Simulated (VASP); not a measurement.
# AlCo in VASP: a series of runs

Runs on AlCo. Level: LDA. Tasks: single point.

Everything below comes from runs of VASP 6.6.1. Logs are shortened: lines on timing, memory, paths and dates and some standing lists are left out, and cuts for length are marked.

**1. The cell of the first run**

The cell holds a slab with vacuum, 6 atoms: a = 2.794 Å, b = 3.951 Å, c = 19.951 Å, α = 90.00°, β = 90.00°, γ = 90.00°.

**2. Single point, LDA**

The input, INCAR:

```
SYSTEM = AlCo
PREC     = Accurate       ! precision mode
ENCUT    = 520            ! plane-wave cutoff, eV
EDIFF    = 1E-6           ! SCF threshold, eV
ISMEAR   = -1             ! smearing method
SIGMA    = 0.05           ! smearing width, eV
LREAL    = .FALSE.        ! projectors in reciprocal space
LASPH    = .TRUE.         ! aspherical terms in the spheres
NELM     = 60             ! most SCF steps
ALGO     = Normal         ! electronic algorithm
ISIF     = 2              ! what is computed and relaxed
LWAVE    = .FALSE.        ! write WAVECAR
LCHARG   = .FALSE.        ! write CHGCAR
LDIPOL   = .TRUE.       
IDIPOL   = 3            
DIPOL    = 0.5 0.5 0.500
GGA      = CA             ! functional
NBANDS   = 27             ! bands
```

The input, KPOINTS:

```
Automatic mesh
0
G
  15 10 1
  0 0 0
```

The input, POSCAR:

```
AlCo
1.0
    2.7937509608      0.0000000000      0.0000000000
    0.0000000000      3.9509604987      0.0000000000
    0.0000000000      0.0000000000     19.9510000000
Co Al
3 3
Direct
    0.7500000000      0.2500000000      0.4009833969
    0.7500000000      0.7500000000      0.5000000000
    0.7500000000      0.2500000000      0.5990166031
    0.2500000000      0.7500000000      0.4009833969
    0.2500000000      0.2500000000      0.5000000000
    0.2500000000      0.7500000000      0.5990166031
```

Potentials or basis: VASP PAW LDA potentials, release 64 (Co, Al).

On the command line:

```
cat potpaw_LDA.64/Co/POTCAR potpaw_LDA.64/Al/POTCAR > POTCAR
mpirun -np 1 vasp_std > vasp.out
```

OUTCAR:

```text
SYSTEM = AlCo
   PREC = Accurate
   ENCUT = 520
   EDIFF = 1E-6
   ISMEAR = -1
   LREAL = .FALSE.
   LASPH = .TRUE.
   NELM = 60
   ISIF = 2
   GGA = CA

 ion  position               nearest neighbor table
   1  0.750  0.250  0.401-   5 2.42   5 2.42   4 2.42   4 2.42   4 2.42   4 2.42   2 2.79   2 2.79

   2  0.750  0.750  0.500-   4 2.42   6 2.42   4 2.42   6 2.42   5 2.42   5 2.42   5 2.42   5 2.42
                             1 2.79   1 2.79   3 2.79   3 2.79
   3  0.750  0.250  0.599-   5 2.42   5 2.42   6 2.42   6 2.42   6 2.42   6 2.42   2 2.79   2 2.79

   4  0.250  0.750  0.401-   2 2.42   2 2.42   1 2.42   1 2.42   1 2.42   1 2.42   5 2.79   5 2.79

   5  0.250  0.250  0.500-   1 2.42   3 2.42   1 2.42   3 2.42   2 2.42   2 2.42   2 2.42   2 2.42
                             6 2.79   4 2.79   4 2.79   6 2.79
   6  0.250  0.750  0.599-   2 2.42   2 2.42   3 2.42   3 2.42   3 2.42   3 2.42   5 2.79   5 2.79

  LATTYP: Found a simple orthorhombic cell.
 ALAT       =     2.7937509608
 B/A-ratio  =     1.4142135624
 C/A-ratio  =     7.1412950832

  Lattice vectors:

 A1 = (   2.7937509608,   0.0000000000,   0.0000000000)
 A2 = (   0.0000000000,   3.9509604987,   0.0000000000)
 A3 = (   0.0000000000,   0.0000000000,  19.9510000000)

Analysis of symmetry for initial positions (statically):
=====================================================================
 Subroutine PRICEL returns:
 Original cell was already a primitive cell.

 Routine SETGRP: Setting up the symmetry group for a
 simple orthorhombic supercell.

 Subroutine GETGRP returns: Found  8 space group operations
 (whereof  2 operations were pure point group operations)
 out of a pool of  8 trial point group operations.

The static configuration has the point symmetry C_1h.
 The point group associated with its full space group is D_2h.

Analysis of symmetry for dynamics (positions and initial velocities):
=====================================================================
 Subroutine PRICEL returns:
 Original cell was already a primitive cell.

 Routine SETGRP: Setting up the symmetry group for a
 simple orthorhombic supercell.

 Subroutine GETGRP returns: Found  8 space group operations
 (whereof  2 operations were pure point group operations)
 out of a pool of  8 trial point group operations.

The dynamic configuration has the point symmetry C_1h.
 The point group associated with its full space group is D_2h.

 Subroutine INISYM returns: Found  8 space group operations
 (whereof  2 operations are pure point group operations),
 and found     1 'primitive' translations

----------------------------------------------------------------------------------------

                                     Primitive cell

  volume of cell :     220.2191

  direct lattice vectors                    reciprocal lattice vectors
     2.793750961  0.000000000  0.000000000     0.357941711  0.000000000  0.000000000
     0.000000000  3.950960499  0.000000000     0.000000000  0.253103011  0.000000000
     0.000000000  0.000000000 19.951000000     0.000000000  0.000000000  0.050122801

  length of vectors
     2.793750961  3.950960499 19.951000000     0.357941711  0.253103011  0.050122801

  position of ions in fractional coordinates (direct lattice)
     0.750000000  0.250000000  0.400983397
     0.750000000  0.750000000  0.500000000
     0.750000000  0.250000000  0.599016603
     0.250000000  0.750000000  0.400983397
     0.250000000  0.250000000  0.500000000
     0.250000000  0.750000000  0.599016603

  ion indices of the primitive-cell ions
   primitive index   ion index
                 1           1
                 2           2
                 3           3
                 4           4
                 5           5
                 6           6

----------------------------------------------------------------------------------------

 KPOINTS: Automatic mesh

Automatic generation of k-mesh.
 Grid dimensions read from file:
 generate k-points for:   15   10    1

 Generating k-lattice:

  Cartesian coordinates                     Fractional coordinates (reciprocal lattice)
     0.023862781  0.000000000  0.000000000     0.066666667  0.000000000  0.000000000
     0.000000000  0.025310301  0.000000000     0.000000000  0.100000000  0.000000000
     0.000000000  0.000000000  0.050122801     0.000000000  0.000000000  1.000000000

  Length of vectors
     0.023862781  0.025310301  0.050122801

  Shift w.r.t. Gamma in fractional coordinates (k-lattice)
     0.000000000  0.000000000  0.000000000

 Subroutine IBZKPT returns following result:
 ===========================================

 Found     48 irreducible k-points:

 Following reciprocal coordinates:
            Coordinates               Weight
  0.000000  0.000000  0.000000      1.000000
  0.066667  0.000000  0.000000      2.000000
  0.133333  0.000000  0.000000      2.000000
  0.200000  0.000000  0.000000      2.000000
  0.266667  0.000000  0.000000      2.000000
  0.333333  0.000000  0.000000      2.000000
[... 16 lines left out ...]
  0.400000  0.200000  0.000000      4.000000
  0.466667  0.200000  0.000000      4.000000
 [... further k-points ...]
   k-points           NKPTS =     48   k-points in BZ     NKDIM =     48   number of bands    NBANDS=     27
   number of dos      NEDOS =    301   number of ions     NIONS =      6
   total plane-waves  NPLWV = 108000
   dimension x,y,z NGX =    24 NGY =   30 NGZ =  150
   dimension x,y,z NGXF=    48 NGYF=   60 NGZF=  300
   ions per type =               3   3
   NGX,Y,Z   is equivalent  to a cutoff of  14.28, 12.62, 12.50 a.u.
   NGXF,Y,Z  is equivalent  to a cutoff of  28.56, 25.25, 25.00 a.u.
 SYSTEM =  AlCo
   PREC   = accura    normal or accurate (medium, high low for compatibility)
   ISTART =      0    job   : 0-new  1-cont  2-samecut
   ICHARG =      2    charge: 1-file 2-atom 10-const
   ISPIN  =      1    spin polarized calculation?
   LNONCOLLINEAR =      F non collinear calculations
   LSORBIT =      F    spin-orbit coupling
   LASPH  =      T    aspherical Exc in radial PAW
   ENCUT  =  520.0 eV  38.22 Ry    6.18 a.u.   5.19  7.35 37.10*2*pi/ulx,y,z
   NELM   =     60;   NELMIN=  2; NELMDL= -5     # of ELM steps
   EDIFF  = 0.1E-05   stopping-criterion for ELM
   LREAL  =      F    real-space projection
   EDIFFG = 0.1E-04   stopping-criterion for IOM
   NSW    =      0    number of steps for IOM
   IBRION =     -1    ionic relax: 0-MD 1-quasi-New 2-CG
   NFREE  =      0    steps in history (QN), initial steepest desc. (CG)
   ISIF   =      2    stress and relaxation
   ISYM   =      2    0-nonsym 1-usesym 2-fastsym
   POTIM  = 0.5000    time-step for ionic-motion
   TEBEG  =    0.0;   TEEND  =   0.0 temperature during run
   PSTRESS=    0.0 pullay stress
   NELECT =      36.0000    total number of electrons
   NUPDOWN=      -1.0000    fix difference up-down
   EMIN   =  10.00;   EMAX   =-10.00  energy-range for DOS
   EFERMI =   0.00;   METHOD = LEGACY
   ISMEAR =    -1;   SIGMA  =   0.05  broadening in eV -4-tet -1-fermi 0-gaus
   EFERMI_NEDOS =   21; number of points for ismear=-14 and -15
   IALGO  =     38    algorithm
   IMIX   =      4    mixing-type and parameters
     AMIX     =   0.40;   BMIX     =  1.00
     AMIX_MAG =   1.60;   BMIX_MAG =  1.00
  volume/ion in A,a.u.               =      36.70       247.69
  Fermi-wavevector in a.u.,A,eV,Ry     =   0.895139  1.691568 10.902001  0.801274
  Thomas-Fermi vector in A             =   2.017433
   LORBIT       =      0    0 simple, 1 ext, 2 COOP (PROOUT), +10 PAW based schemes
   GGA     = CA    functional components
   LHFCALC =     F    Hartree Fock is set to
   AEXX    =    0.0000 exact exchange contribution
   IVDW    =     0    specifies the selected vdW correction
   LEPSILON=     F    determine dielectric tensor
   LRPA    =     F    only Hartree local field effects (RPA)
 non-spin polarized calculation
  energy-cutoff  :      520.00
  volume of cell :      220.22
 maximum number of plane-waves:      5978
 NGX is ok and might be reduce to    24

 number of electron      35.9999987 magnetization

 dipolmoment           0.000000      0.000000     -0.000000 electrons x Angstroem

 Free energy of the ion-electron system (eV)
  ---------------------------------------------------
  ext. energy  EPLUGINS =         0.00000000
  ---------------------------------------------------
  free energy    TOTEN  =       -37.48680014 eV

  energy without entropy =      -37.44459630  energy(sigma->0) =      -37.46569822

 E-fermi :  -0.3160     XC(G=0):  -4.8989

 val. band max:       -0.3281200189   @ k =   0.1333   0.2000   0.0000
 cond. band min:      -0.2890728934   @ k =   0.0667   0.3000   0.0000
 fundamental gap:      0.0390471255
 Fermi energy:        -0.3160062746

 k-point     1 :       0.0000    0.0000    0.0000
  band No.  band energies     occupation
      1     -10.5451      2.00000
      2      -8.3043      2.00000
      3      -5.8084      2.00000
      4      -3.5168      2.00000
      5      -3.0481      2.00000
      6      -2.7938      2.00000
[... 19 lines left out ...]
     26       4.4478      0.00000
     27       5.0498      0.00000

 k-point     2 :       0.0667    0.0000    0.0000
  band No.  band energies     occupation
      1     -10.4592      2.00000
      2      -8.2248      2.00000
      3      -5.7430      2.00000
      4      -3.4517      2.00000
      5      -3.0279      2.00000
      6      -2.8385      2.00000
[... 19 lines left out ...]
     26       4.5353      0.00000
     27       5.1260      0.00000

 k-point     3 :       0.1333    0.0000    0.0000
  band No.  band energies     occupation
      1     -10.2031      2.00000
      2      -7.9890      2.00000
      3      -5.5518      2.00000
      4      -3.2862      2.00000
      5      -2.9773      2.00000
      6      -2.9707      2.00000
[... 19 lines left out ...]
     26       4.7431      0.00000
     27       4.7945      0.00000

 k-point     4 :       0.2000    0.0000    0.0000
  band No.  band energies     occupation
      1      -9.7816      2.00000
      2      -7.6050      2.00000
      3      -5.2506      2.00000
      4      -3.1770      2.00000
      5      -3.1641      2.00000
      6      -2.8874      2.00000
[... 19 lines left out ...]
     26       5.2072      0.00000
     27       5.2304      0.00000
[... 516 lines left out ...]
      4      -3.7109      2.00000
      5      -3.5015      2.00000
      6      -3.1846      2.00000
[... 19 lines left out ...]
     26       5.3250      0.00000
     27       6.2124      0.00000

 k-point    23 :       0.4000    0.2000    0.0000
  band No.  band energies     occupation
      1      -7.3185      2.00000
      2      -5.5574      2.00000
      3      -4.5723      2.00000
      4      -4.2565      2.00000
      5      -3.4870      2.00000
      6      -3.4788      2.00000
[... 19 lines left out ...]
     26       5.5792      0.00000
     27       5.9096      0.00000

 k-point    24 :       0.4667    0.2000    0.0000
  band No.  band energies     occupation
      1      -6.4434      2.00000
      2      -5.3833      2.00000
      3      -5.0553      2.00000
      4      -4.1099      2.00000
      5      -3.7884      2.00000
      6      -3.5369      2.00000
[... 19 lines left out ...]
     26       4.7254      0.00000
     27       5.9056      0.00000

 [... further k-points ...]

------------------------ aborting loop because EDIFF is reached ----------------------------------------

 vacuum level on the upper side and lower side of the slab       (xc-potential included)        -0.191        -0.191

  FORCE on cell =-STRESS in cart. coord.  units (eV):
  Direction    XX          YY          ZZ          XY          YZ          ZX
  --------------------------------------------------------------------------------------
  -------------------------------------------------------------------------------------
  Total       -4.8108758     -2.9170818     -0.5673146      0.0000000      0.0000000      0.0000000
  in kB      -35.0009377    -21.2228714     -4.1274277      0.0000000      0.0000000      0.0000000
  external PRESSURE =     -20.1170789 kB  Pullay stress =       0.0000000 kB

 VOLUME and BASIS-vectors are now :
 -----------------------------------------------------------------------------
  energy-cutoff  :      520.00
  volume of cell :      220.22
      direct lattice vectors                 reciprocal lattice vectors
     2.793750961  0.000000000  0.000000000     0.357941711  0.000000000  0.000000000
     0.000000000  3.950960499  0.000000000     0.000000000  0.253103011  0.000000000
     0.000000000  0.000000000 19.951000000     0.000000000  0.000000000  0.050122801

 POSITION                                       TOTAL-FORCE (eV/Angst)
 -----------------------------------------------------------------------------------
      2.09531      0.98774      8.00002         0.000000      0.000000      0.761360
      2.09531      2.96322      9.97550         0.000000      0.000000      0.000000
      2.09531      0.98774     11.95098         0.000000     -0.000000     -0.761360
      0.69844      2.96322      8.00002        -0.000000      0.000000     -0.619595
      0.69844      0.98774      9.97550         0.000000      0.000000      0.000000
      0.69844      2.96322     11.95098        -0.000000      0.000000      0.619595
 -----------------------------------------------------------------------------------
    total drift:                                0.000000      0.000000     -0.000000

  FREE ENERGIE OF THE ION-ELECTRON SYSTEM (eV)
  ---------------------------------------------------
  free  energy   TOTEN  =       -37.4868001389 eV

  energy  without entropy=      -37.4445962992  energy(sigma->0) =      -37.46569822

 vacuum level on the upper side and lower side of the slab         4.712         4.712
```

Wall time 4.9 min (1 thread of Intel Xeon Platinum 8488C (Sapphire Rapids), shared host); peak memory 0.41 GiB.

What came out:

```
Free energy            : -37.4868 eV
Largest force          : 0.761 eV/Å
Band gap on the k mesh : zero (bands 18 and 19 overlap by 0.94 eV)
```

Forces on the atoms (eV/Å):
```
Co   0.000  0.000  0.761
Co   0.000  0.000  0.000
Co   0.000  0.000 -0.761
Al   0.000  0.000 -0.620
Al   0.000  0.000  0.000
Al   0.000  0.000  0.620
```

Levels at points of the mesh, in eV from the Fermi level:
```csv
k point,band 16,band 17,band 18,band 19,band 20,band 21
"(0.00, 0.00, 0.00)",-0.49,-0.48,-0.43,-0.30,-0.13,1.96
"(0.00, 0.50, 0.00)",-0.41,-0.41,-0.22,-0.14,0.17,1.18
```

Caveat: the run has no spin polarisation.

(Continued in part 2 of 2.)

The gap in the log of VASP goes by the Fermi energy; the results here count the filled bands.